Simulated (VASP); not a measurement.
Crystal: Ta2Tl (C15 type).

```
CELL_PARAMETERS angstrom
0.00000 3.98670 3.98670
3.98670 0.00000 3.98670
3.98670 3.98670 0.00000
ATOMIC_POSITIONS crystal
Tl 0.12500 0.12500 0.12500
Tl 0.87500 0.87500 0.87500
Ta 0.50000 0.50000 0.50000
Ta 0.50000 0.50000 0.00000
Ta 0.50000 0.00000 0.50000
Ta 0.00000 0.50000 0.50000
```

| Quantity | Value |
| --- | --- |
| Program | VASP 6.6.1 |
| Task | relaxation of cell and atoms |
| Functional | PBEsol |
| Potentials or basis | VASP PAW PBE potentials, release 64 (Tl_d, Ta_pv) |
| Cutoff | 600 eV |
| k mesh | 7 × 7 × 7 |
| Occupations | fermi-dirac, width 0.05 eV |
| Spin | no spin polarisation |

At the start: pressure -5.7 GPa; volume 21.12 Å³/atom.

How do energy, volume and symmetry change on relaxing?

Over 4 steps the energy falls by 17.3 meV/atom and the volume is 20.17 Å³/atom (-4.5 %); space group Fd-3m (No. 227, to 0.1 Å) before and after.

The path:
```tsv
step	energy change (eV)	largest force (eV/Å)	pressure (GPa)	volume (Å³)
1	0.0000	0.0000	-5.65	126.73
2	0.1140	0.0000	9.83	113.55
3	-0.1040	0.0000	-0.10	121.14
4	-0.1040	0.0000	0.02	121.03
```

Final structure:
```xyz
6
Lattice="0.0000 3.9260 3.9260 3.9260 0.0000 3.9260 3.9260 3.9260 0.0000" Properties=species:S:1:pos:R:3 pbc="T T T"
Tl    0.9815    0.9815    0.9815
Tl    6.8705    6.8705    6.8705
Ta    3.9260    3.9260    3.9260
Ta    1.9630    1.9630    3.9260
Ta    5.8890    3.9260    5.8890
Ta    3.9260    5.8890    5.8890
```

Caveat: the PAW data sets were made with another functional, which shifts forces and pressure a little.

The PBEsol cell relaxation behind this (6 atoms in its input) took 4.3 min of wall time on one MPI rank of Intel Xeon 6975P-C (Granite Rapids). Launch command: `mpirun -np 1 vasp_std > vasp.out`. The host was shared, so the time is rough.
